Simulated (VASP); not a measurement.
# Pd (P6_3/mmc) in VASP: single point with r2SCAN

Aim: the single point of Pd with r2SCAN.

Everything below comes from runs of VASP 6.6.1. Logs are shortened: lines on timing, memory, paths and dates and some standing lists are left out, and cuts for length are marked.

### Step 1. The cell of the first run

Symmetry: P6_3/mmc, No. 194, hexagonal system. Conventional cell: a = 2.739 Å, b = 2.739 Å, c = 4.618 Å, α = 90.00°, β = 90.00°, γ = 120.00°. Pd (site symmetry -6m2) has 12 Pd at 2.74 to 2.80 Å within 3.6 Å.

This isn't the form of Pd at room conditions, which is fcc.

### Step 2. Single point, r2SCAN

File POSCAR:

```
Pd
1.0
    2.7387482790      0.0000000000      0.0000000000
   -1.3693741395      2.3718255842      0.0000000000
    0.0000000000      0.0000000000      4.6183860841
Pd
2
Direct
    0.3333333333      0.6666666667      0.2500000000
    0.6666666667      0.3333333333      0.7500000000
```

File INCAR.step1:

```
SYSTEM = Pd
ALGO = Normal
EDIFF = 1E-4
ENCUT = 520
GGA = PE
ISMEAR = 0
LASPH = .True.
LCHARG = .False.
LREAL = .False.
LWAVE = .True.
NBANDS = 17
NELM = 60
PREC = Accurate
SIGMA = 0.1
```

File INCAR.step2:

```
SYSTEM = Pd
ALGO = Normal
EDIFF = 1E-6
ENCUT = 520
ISIF = 2
ISMEAR = 0
ISTART = 1
LASPH = .True.
LCHARG = .False.
LMIXTAU = .True.
LREAL = .False.
LWAVE = .False.
METAGGA = R2SCAN
NBANDS = 17
NELM = 60
PREC = Accurate
SIGMA = 0.1
```

File KPOINTS:

```
k-points
0
Gamma
  18 18 10
  0 0 0
```

Potentials or basis: VASP PAW PBE potentials, release 64 (Pd).

Launch:

```bash
cat potpaw_PBE.64/Pd/POTCAR > POTCAR
cp INCAR.step1 INCAR
mpirun -np 1 vasp_std > vasp.out
cp INCAR.step2 INCAR
mpirun -np 1 vasp_std > vasp.out
```

OUTCAR:

```text
SYSTEM = Pd
   EDIFF = 1E-6
   ENCUT = 520
   ISIF = 2
   ISMEAR = 0
   ISTART = 1
   LASPH = .True.
   LREAL = .False.
   METAGGA = R2SCAN
   NELM = 60
   PREC = Accurate

 ion  position               nearest neighbor table
   1  0.333  0.667  0.250-   2 2.80   2 2.80   2 2.80   2 2.80   2 2.80   2 2.80
   2  0.667  0.333  0.750-   1 2.80   1 2.80   1 2.80   1 2.80   1 2.80   1 2.80

  LATTYP: Found a hexagonal cell.
 ALAT       =     2.7387482790
 C/A-ratio  =     1.6863127289

  Lattice vectors:

 A1 = (   2.7387482790,   0.0000000000,   0.0000000000)
 A2 = (  -1.3693741395,   2.3718255842,   0.0000000000)
 A3 = (   0.0000000000,   0.0000000000,   4.6183860841)

Analysis of symmetry for initial positions (statically):
=====================================================================
 Subroutine PRICEL returns:
 Original cell was already a primitive cell.

 Routine SETGRP: Setting up the symmetry group for a
 hexagonal supercell.

 Subroutine GETGRP returns: Found 24 space group operations
 (whereof 12 operations were pure point group operations)
 out of a pool of 24 trial point group operations.

The static configuration has the point symmetry D_3d.
 The point group associated with its full space group is D_6h.

Analysis of symmetry for dynamics (positions and initial velocities):
=====================================================================
 Subroutine PRICEL returns:
 Original cell was already a primitive cell.

 Routine SETGRP: Setting up the symmetry group for a
 hexagonal supercell.

 Subroutine GETGRP returns: Found 24 space group operations
 (whereof 12 operations were pure point group operations)
 out of a pool of 24 trial point group operations.

The dynamic configuration has the point symmetry D_3d.
 The point group associated with its full space group is D_6h.

 Subroutine INISYM returns: Found 24 space group operations
 (whereof 12 operations are pure point group operations),
 and found     1 'primitive' translations

----------------------------------------------------------------------------------------

                                     Primitive cell

  volume of cell :      30.0003

  direct lattice vectors                    reciprocal lattice vectors
     2.738748279  0.000000000  0.000000000     0.365130307  0.210808081  0.000000000
    -1.369374140  2.371825584  0.000000000     0.000000000  0.421616162  0.000000000
     0.000000000  0.000000000  4.618386084     0.000000000  0.000000000  0.216525856

  length of vectors
     2.738748279  2.738748279  4.618386084     0.421616162  0.421616162  0.216525856

  position of ions in fractional coordinates (direct lattice)
     0.333333333  0.666666667  0.250000000
     0.666666667  0.333333333  0.750000000

  ion indices of the primitive-cell ions
   primitive index   ion index
                 1           1
                 2           2

----------------------------------------------------------------------------------------

 KPOINTS: k-points

Automatic generation of k-mesh.
 Grid dimensions read from file:
 generate k-points for:   18   18   10

 Generating k-lattice:

  Cartesian coordinates                     Fractional coordinates (reciprocal lattice)
     0.020285017  0.011711560  0.000000000     0.055555556  0.000000000  0.000000000
     0.000000000  0.023423120  0.000000000     0.000000000  0.055555556  0.000000000
     0.000000000  0.000000000  0.021652586     0.000000000  0.000000000  0.100000000

  Length of vectors
     0.023423120  0.023423120  0.021652586

  Shift w.r.t. Gamma in fractional coordinates (k-lattice)
     0.000000000  0.000000000  0.000000000

 Subroutine IBZKPT returns following result:
 ===========================================

 Found    222 irreducible k-points:

 Following reciprocal coordinates:
            Coordinates               Weight
  0.000000  0.000000  0.000000      1.000000
  0.055556  0.000000  0.000000      6.000000
  0.111111  0.000000  0.000000      6.000000
  0.166667  0.000000  0.000000      6.000000
  0.222222  0.000000  0.000000      6.000000
  0.277778  0.000000  0.000000      6.000000
[... 16 lines left out ...]
  0.333333  0.111111  0.000000     12.000000
  0.388889  0.111111  0.000000     12.000000
 [... further k-points ...]
   k-points           NKPTS =    222   k-points in BZ     NKDIM =    222   number of bands    NBANDS=     17
   number of dos      NEDOS =    301   number of ions     NIONS =      2
   total plane-waves  NPLWV =  14400
   dimension x,y,z NGX =    20 NGY =   20 NGZ =   36
   dimension x,y,z NGXF=    40 NGYF=   40 NGZF=   72
   ions per type =               2
   NGX,Y,Z   is equivalent  to a cutoff of  12.14, 12.14, 12.96 a.u.
   NGXF,Y,Z  is equivalent  to a cutoff of  24.28, 24.28, 25.92 a.u.
 SYSTEM =  Pd
   PREC   = accura    normal or accurate (medium, high low for compatibility)
   ISTART =      1    job   : 0-new  1-cont  2-samecut
   ICHARG =      0    charge: 1-file 2-atom 10-const
   ISPIN  =      1    spin polarized calculation?
   LNONCOLLINEAR =      F non collinear calculations
   LSORBIT =      F    spin-orbit coupling
   LASPH  =      T    aspherical Exc in radial PAW
   ENCUT  =  520.0 eV  38.22 Ry    6.18 a.u.   5.09  5.09  8.59*2*pi/ulx,y,z
   NELM   =     60;   NELMIN=  2; NELMDL=  0     # of ELM steps
   EDIFF  = 0.1E-05   stopping-criterion for ELM
   LREAL  =      F    real-space projection
   EDIFFG = 0.1E-04   stopping-criterion for IOM
   NSW    =      0    number of steps for IOM
   IBRION =     -1    ionic relax: 0-MD 1-quasi-New 2-CG
   NFREE  =      0    steps in history (QN), initial steepest desc. (CG)
   ISIF   =      2    stress and relaxation
   ISYM   =      2    0-nonsym 1-usesym 2-fastsym
   POTIM  = 0.5000    time-step for ionic-motion
   TEBEG  =    0.0;   TEEND  =   0.0 temperature during run
   PSTRESS=    0.0 pullay stress
   NELECT =      20.0000    total number of electrons
   NUPDOWN=      -1.0000    fix difference up-down
   EMIN   =  10.00;   EMAX   =-10.00  energy-range for DOS
   EFERMI =   0.00;   METHOD = LEGACY
   ISMEAR =     0;   SIGMA  =   0.10  broadening in eV -4-tet -1-fermi 0-gaus
   EFERMI_NEDOS =   21; number of points for ismear=-14 and -15
   IALGO  =     38    algorithm
   IMIX   =      4    mixing-type and parameters
     AMIX     =   0.40;   BMIX     =  1.00
     AMIX_MAG =   1.60;   BMIX_MAG =  1.00
  volume/ion in A,a.u.               =      15.00       101.23
  Fermi-wavevector in a.u.,A,eV,Ry     =   1.430133  2.702560 27.827734  2.045281
  Thomas-Fermi vector in A             =   2.550011
   LORBIT       =      0    0 simple, 1 ext, 2 COOP (PROOUT), +10 PAW based schemes
   METAGGA = R2SCAN    functional components
   LHFCALC =     F    Hartree Fock is set to
   AEXX    =    0.0000 exact exchange contribution
   IVDW    =     0    specifies the selected vdW correction
   LEPSILON=     F    determine dielectric tensor
   LRPA    =     F    only Hartree local field effects (RPA)
 non-spin polarized calculation
 Gauss-broadening in eV      SIGMA  =   0.10
  energy-cutoff  :      520.00
  volume of cell :       30.00
 maximum number of plane-waves:       827
   NGX = 11   NGY = 11   NGZ = 17

 number of electron      20.0000006 magnetization

 Free energy of the ion-electron system (eV)
  ---------------------------------------------------
  ext. energy  EPLUGINS =         0.00000000
  ---------------------------------------------------
  free energy    TOTEN  =       -45.83545044 eV

  energy without entropy =      -45.81063575  energy(sigma->0) =      -45.82304310

 E-fermi :   9.3385     XC(G=0): -14.0003

 val. band max:        9.3347784610   @ k =   0.5000   0.0000   0.3000
 cond. band min:       9.3400006507   @ k =   0.3333   0.1667   0.5000
 fundamental gap:      0.0052221896
 Fermi energy:         9.3385460473

 k-point     1 :       0.0000    0.0000    0.0000
  band No.  band energies     occupation
      1       2.2778      2.00000
      2       4.0224      2.00000
      3       6.3171      2.00000
      4       6.5714      2.00000
      5       6.5714      2.00000
      6       6.9077      2.00000
[... 9 lines left out ...]
     16      29.8366      0.00000
     17      32.7910      0.00000

 k-point     2 :       0.0556    0.0000    0.0000
  band No.  band energies     occupation
      1       2.3830      2.00000
      2       4.0990      2.00000
      3       6.2692      2.00000
      4       6.6088      2.00000
      5       6.6417      2.00000
      6       6.8716      2.00000
[... 9 lines left out ...]
     16      29.7750      0.00000
     17      31.9996      0.00000

 k-point     3 :       0.1111    0.0000    0.0000
  band No.  band energies     occupation
      1       2.6888      2.00000
      2       4.3092      2.00000
      3       6.1356      2.00000
      4       6.6801      2.00000
      5       6.8332      2.00000
      6       6.8483      2.00000
[... 9 lines left out ...]
     16      29.3070      0.00000
     17      30.6056      0.00000

 k-point     4 :       0.1667    0.0000    0.0000
  band No.  band energies     occupation
      1       3.1600      2.00000
      2       4.5782      2.00000
      3       5.9900      2.00000
      4       6.5808      2.00000
      5       6.7480      2.00000
      6       7.0544      2.00000
[... 9 lines left out ...]
     16      29.2056      0.00000
     17      29.6483      0.00000
[... 343 lines left out ...]
      1       4.6715      2.00000
      2       4.8134      2.00000
      3       5.1735      2.00000
      4       6.2673      2.00000
      5       6.5644      2.00000
      6       6.7727      2.00000
[... 9 lines left out ...]
     16      26.2550      0.00000
     17      27.4623      0.00000

 k-point    23 :       0.3333    0.1111    0.0000
  band No.  band energies     occupation
      1       4.5162      2.00000
      2       4.8320      2.00000
      3       4.8923      2.00000
      4       6.5111      2.00000
      5       6.7625      2.00000
      6       6.9641      2.00000
[... 9 lines left out ...]
     16      25.1504      0.00000
     17      25.5115      0.00000

 k-point    24 :       0.3889    0.1111    0.0000
  band No.  band energies     occupation
      1       4.3955      2.00000
      2       4.7206      2.00000
      3       4.8074      2.00000
      4       6.5119      2.00000
      5       6.7995      2.00000
      6       7.1203      2.00000
[... 9 lines left out ...]
     16      23.8702      0.00000
     17      24.1662      0.00000

 [... further k-points ...]

------------------------ aborting loop because EDIFF is reached ----------------------------------------

  FORCE on cell =-STRESS in cart. coord.  units (eV):
  Direction    XX          YY          ZZ          XY          YZ          ZX
  --------------------------------------------------------------------------------------
  -------------------------------------------------------------------------------------
  Total        0.1227212      0.1227212      0.1001111      0.0000000     -0.0000000      0.0000000
  in kB        6.5539777      6.5539777      5.3464779      0.0000000     -0.0000000      0.0000000
  external PRESSURE =       6.1514778 kB  Pullay stress =       0.0000000 kB

 VOLUME and BASIS-vectors are now :
 -----------------------------------------------------------------------------
  energy-cutoff  :      520.00
  volume of cell :       30.00
      direct lattice vectors                 reciprocal lattice vectors
     2.738748279  0.000000000  0.000000000     0.365130307  0.210808081  0.000000000
    -1.369374140  2.371825584  0.000000000     0.000000000  0.421616162  0.000000000
     0.000000000  0.000000000  4.618386084     0.000000000  0.000000000  0.216525856

 POSITION                                       TOTAL-FORCE (eV/Angst)
 -----------------------------------------------------------------------------------
     -0.00000      1.58122      1.15460        -0.000000      0.000000      0.000000
      1.36937      0.79061      3.46379         0.000000      0.000000      0.000000
 -----------------------------------------------------------------------------------
    total drift:                               -0.000000      0.000000     -0.000000

  FREE ENERGIE OF THE ION-ELECTRON SYSTEM (eV)
  ---------------------------------------------------
  free  energy   TOTEN  =       -45.8354504446 eV

  energy  without entropy=      -45.8106357529  energy(sigma->0) =      -45.82304310
```

Run time: 5.5 min. Hardware: 1 thread of Intel Xeon 8259CL, shared host; peak memory 0.22 GiB.

What came out:

| Property | Result |
| --- | --- |
| Free energy | -45.8355 eV |
| Pressure | 0.6 GPa |
| Band gap on the k mesh | zero (bands 10 and 11 overlap by 0.96 eV) |

Caveat: the PAW data sets were made with another functional, which shifts forces and pressure a little.
